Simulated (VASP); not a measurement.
# Pb (C2/m) in VASP: single point with LDA

Aim: the single point of Pb with LDA.

All numbers are computed with VASP 6.6.1; they aren't measurements. Logs are shortened: lines on timing, memory, paths and dates and some standing lists are left out, and cuts for length are marked.

**1. The cell of the first run**

It takes space group C2/m (No. 12, monoclinic). The conventional cell has a = 6.077 Å, b = 3.501 Å, c = 6.452 Å, α = 90.00°, β = 109.14°, γ = 90.00°. Pb (site symmetry m) has 10 Pb at 3.34 to 3.51 Å within 4.4 Å.

**2. Single point, LDA**

File INCAR:

```
SYSTEM = Pb
PREC = Accurate
ENCUT = 500
EDIFF = 1E-6
ISMEAR = -1
SIGMA = 0.1
LREAL = .False.
LASPH = .True.
NELM = 120
ALGO = Normal
ISIF = 2
LWAVE = .False.
LCHARG = .True.
GGA = CA
LELF = .True.
LVHAR = .True.
NBANDS = 21
GGA_COMPAT = .False.
```

File KPOINTS:

```
regular mesh
0
Gamma
  3 3 2
  0 0 0
```

File POSCAR:

```
Pb
1.0
    3.0386070000     -1.7503200000      0.0000000000
    3.0386070000      1.7503200000      0.0000000000
   -2.1154630000      0.0000000000      6.0952250000
Pb
2
Direct
    0.0914920000      0.0914920000      0.2737080000
    0.9085080000      0.9085080000      0.7262920000
```

Potentials or basis: VASP PAW LDA potentials, release 64 (Pb_d).

Launch:

```console
$ cat potpaw_LDA.64/Pb_d/POTCAR > POTCAR
$ mpirun -np 1 vasp_std > vasp.out
```

OUTCAR:

```text
SYSTEM = Pb
   PREC = Accurate
   ENCUT = 500
   EDIFF = 1E-6
   ISMEAR = -1
   LREAL = .False.
   LASPH = .True.
   NELM = 120
   ISIF = 2
   GGA = CA

 ion  position               nearest neighbor table
   1  0.091  0.091  0.274-   2 3.34   2 3.41   2 3.41   2 3.45
   2  0.909  0.909  0.726-   1 3.34   1 3.41   1 3.41   1 3.45

  LATTYP: Found a base centered monoclinic cell.
 ALAT       =     6.0772140000
 B/A-ratio  =     0.5760271072
 C/A-ratio  =     1.0616534463
 COS(beta)  =    -0.3278824188

  Lattice vectors:

 A1 = (   3.0386070000,  -1.7503200000,   0.0000000000)
 A2 = (   3.0386070000,   1.7503200000,   0.0000000000)
 A3 = (  -2.1154630000,   0.0000000000,   6.0952250000)

Analysis of symmetry for initial positions (statically):
=====================================================================
 Subroutine PRICEL returns:
 Original cell was already a primitive cell.

 Routine SETGRP: Setting up the symmetry group for a
 base centered monoclinic supercell.

 Subroutine GETGRP returns: Found  4 space group operations
 (whereof  4 operations were pure point group operations)
 out of a pool of  4 trial point group operations.

The static configuration has the point symmetry C_2h.

Analysis of symmetry for dynamics (positions and initial velocities):
=====================================================================
 Subroutine PRICEL returns:
 Original cell was already a primitive cell.

 Routine SETGRP: Setting up the symmetry group for a
 base centered monoclinic supercell.

 Subroutine GETGRP returns: Found  4 space group operations
 (whereof  4 operations were pure point group operations)
 out of a pool of  4 trial point group operations.

The dynamic configuration has the point symmetry C_2h.

 Subroutine INISYM returns: Found  4 space group operations
 (whereof  4 operations are pure point group operations),
 and found     1 'primitive' translations

----------------------------------------------------------------------------------------

                                     Primitive cell

  volume of cell :      64.8353

  direct lattice vectors                    reciprocal lattice vectors
     3.038607000 -1.750320000  0.000000000     0.164549084 -0.285662050  0.057109869
[... 61 lines left out ...]
   ISTART =      0    job   : 0-new  1-cont  2-samecut
   ICHARG =      2    charge: 1-file 2-atom 10-const
   ISPIN  =      1    spin polarized calculation?
   LNONCOLLINEAR =      F non collinear calculations
   LSORBIT =      F    spin-orbit coupling
   LASPH  =      T    aspherical Exc in radial PAW
   ENCUT  =  500.0 eV  36.75 Ry    6.06 a.u.   6.39  6.39 11.76*2*pi/ulx,y,z
   NELM   =    120;   NELMIN=  2; NELMDL= -5     # of ELM steps
   EDIFF  = 0.1E-05   stopping-criterion for ELM
   LREAL  =      F    real-space projection
   EDIFFG = 0.1E-04   stopping-criterion for IOM
   NSW    =      0    number of steps for IOM
   IBRION =     -1    ionic relax: 0-MD 1-quasi-New 2-CG
   NFREE  =      0    steps in history (QN), initial steepest desc. (CG)
   ISIF   =      2    stress and relaxation
   ISYM   =      2    0-nonsym 1-usesym 2-fastsym
   POTIM  = 0.5000    time-step for ionic-motion
   TEBEG  =    0.0;   TEEND  =   0.0 temperature during run
   PSTRESS=    0.0 pullay stress
   NELECT =      28.0000    total number of electrons
   NUPDOWN=      -1.0000    fix difference up-down
   EMIN   =  10.00;   EMAX   =-10.00  energy-range for DOS
   EFERMI =   0.00;   METHOD = LEGACY
   ISMEAR =    -1;   SIGMA  =   0.10  broadening in eV -4-tet -1-fermi 0-gaus
   EFERMI_NEDOS =   21; number of points for ismear=-14 and -15
   IALGO  =     38    algorithm
   IMIX   =      4    mixing-type and parameters
     AMIX     =   0.40;   BMIX     =  1.00
     AMIX_MAG =   1.60;   BMIX_MAG =  1.00
  volume/ion in A,a.u.               =      32.42       218.77
  Fermi-wavevector in a.u.,A,eV,Ry     =   1.237438  2.338420 20.833974  1.531254
  Thomas-Fermi vector in A             =   2.372006
   LORBIT       =      0    0 simple, 1 ext, 2 COOP (PROOUT), +10 PAW based schemes
   GGA     = CA    functional components
   LHFCALC =     F    Hartree Fock is set to
   AEXX    =    0.0000 exact exchange contribution
   IVDW    =     0    specifies the selected vdW correction
   LEPSILON=     F    determine dielectric tensor
   LRPA    =     F    only Hartree local field effects (RPA)
 non-spin polarized calculation
  energy-cutoff  :      500.00
  volume of cell :       64.84
 maximum number of plane-waves:      1657
 NGX is ok and might be reduce to    28

 number of electron      27.9999996 magnetization

 Free energy of the ion-electron system (eV)
  ---------------------------------------------------
  ext. energy  EPLUGINS =         0.00000000
  ---------------------------------------------------
  free energy    TOTEN  =        -8.21246009 eV

  energy without entropy =       -8.14769710  energy(sigma->0) =       -8.18007859

 E-fermi :   5.9075     XC(G=0): -10.0905

 val. band max:        5.3003146544   @ k =   0.3333   0.3333   0.5000
 cond. band min:       5.9223103002   @ k =   0.3333  -0.0000   0.5000
 fundamental gap:      0.6219956458
 Fermi energy:         5.9074915682

 k-point     1 :       0.0000    0.0000    0.0000
  band No.  band energies     occupation
      1     -10.8127      2.00000
      2     -10.7009      2.00000
      3     -10.7003      2.00000
      4     -10.6956      2.00000
      5     -10.6943      2.00000
      6     -10.6722      2.00000
[... 181 lines left out ...]
     20      13.9170      0.00000
     21      17.4397      0.00000

------------------------ aborting loop because EDIFF is reached ----------------------------------------

  FORCE on cell =-STRESS in cart. coord.  units (eV):
  Direction    XX          YY          ZZ          XY          YZ          ZX
  --------------------------------------------------------------------------------------
  -------------------------------------------------------------------------------------
  Total        1.1381968      0.0635832     -4.4518667      0.0000000      0.0000000      0.7732479
  in kB       28.1265337      1.5712357   -110.0122390      0.0000000      0.0000000     19.1081038
  external PRESSURE =     -26.7714899 kB  Pullay stress =       0.0000000 kB

 VOLUME and BASIS-vectors are now :
 -----------------------------------------------------------------------------
  energy-cutoff  :      500.00
  volume of cell :       64.84
      direct lattice vectors                 reciprocal lattice vectors
     3.038607000 -1.750320000  0.000000000     0.164549084 -0.285662050  0.057109869
     3.038607000  1.750320000  0.000000000     0.164549084  0.285662050  0.057109869
    -2.115463000  0.000000000  6.095225000     0.000000000  0.000000000  0.164062852

 POSITION                                       TOTAL-FORCE (eV/Angst)
 -----------------------------------------------------------------------------------
     -0.02300      0.00000      1.66831        -0.118299      0.000000      0.500451
      3.98475      0.00000      4.42691         0.118299      0.000000     -0.500451
 -----------------------------------------------------------------------------------
    total drift:                               -0.000000     -0.000000      0.000000

  FREE ENERGIE OF THE ION-ELECTRON SYSTEM (eV)
  ---------------------------------------------------
  free  energy   TOTEN  =        -8.2124600893 eV

  energy  without entropy=       -8.1476971003  energy(sigma->0) =       -8.18007859
```

OSZICAR:

```text
N       E                     dE             d eps       ncg     rms          rms(c)
DAV:   1     0.291890688281E+03    0.29189E+03   -0.13957E+04   336   0.155E+03
DAV:   2     0.130335173197E+02   -0.27886E+03   -0.27279E+03   341   0.400E+02
DAV:   3    -0.756736102041E+01   -0.20601E+02   -0.20436E+02   409   0.136E+02
DAV:   4    -0.822647205715E+01   -0.65911E+00   -0.65887E+00   387   0.280E+01
DAV:   5    -0.825753804403E+01   -0.31066E-01   -0.31065E-01   432   0.556E+00    0.877E-01
DAV:   6    -0.822245378975E+01    0.35084E-01   -0.52059E-02   413   0.265E+00    0.468E-01
DAV:   7    -0.821306605488E+01    0.93877E-02   -0.23596E-02   423   0.170E+00    0.158E-01
DAV:   8    -0.821246544748E+01    0.60061E-03   -0.19211E-03   469   0.528E-01    0.186E-02
DAV:   9    -0.821245970864E+01    0.57388E-05   -0.14516E-04   452   0.113E-01    0.111E-02
DAV:  10    -0.821246055029E+01   -0.84165E-06   -0.22165E-05   455   0.624E-02    0.353E-03
DAV:  11    -0.821246008931E+01    0.46098E-06   -0.16632E-06   203   0.205E-02
   1 F= -.82124601E+01 E0= -.81800786E+01  d E =-.647630E-01
```

stdout:

```text
POSCAR found type information on POSCAR Pb
 POSCAR found :  1 types and       2 ions
 scaLAPACK will be used
 LDA part: xc-table for (Slater(with rela. corr.)+CA(PZ))
 , standard interpolation
 POSCAR, INCAR and KPOINTS ok, starting setup
 FFT: planning ... GRIDC
 FFT: planning ... GRID_SOFT
 FFT: planning ... GRID
 WAVECAR not read
 entering main loop
```

It took 15 s on 1 thread of Intel Xeon 8481C, shared host; peak memory 0.15 GiB.

What came out:

| Quantity | Value |
| --- | --- |
| Free energy | -8.2125 eV |
| Pressure | -2.7 GPa |
| Largest force | 0.514 eV/Å |
| Band gap on the k mesh | zero (bands 14 and 15 overlap by 7.56 eV) |

Forces on the atoms (eV/Å):
```
Pb  -0.118  0.000  0.500
Pb   0.118  0.000 -0.500
```

Caveat: the k points lie up to 0.70 Å⁻¹ apart, too coarse for converged energies and pressures of a metal; spin-orbit coupling is left out, which moves the levels of the heavy elements.

The gap in the log of VASP goes by the Fermi energy; the results here count the filled bands.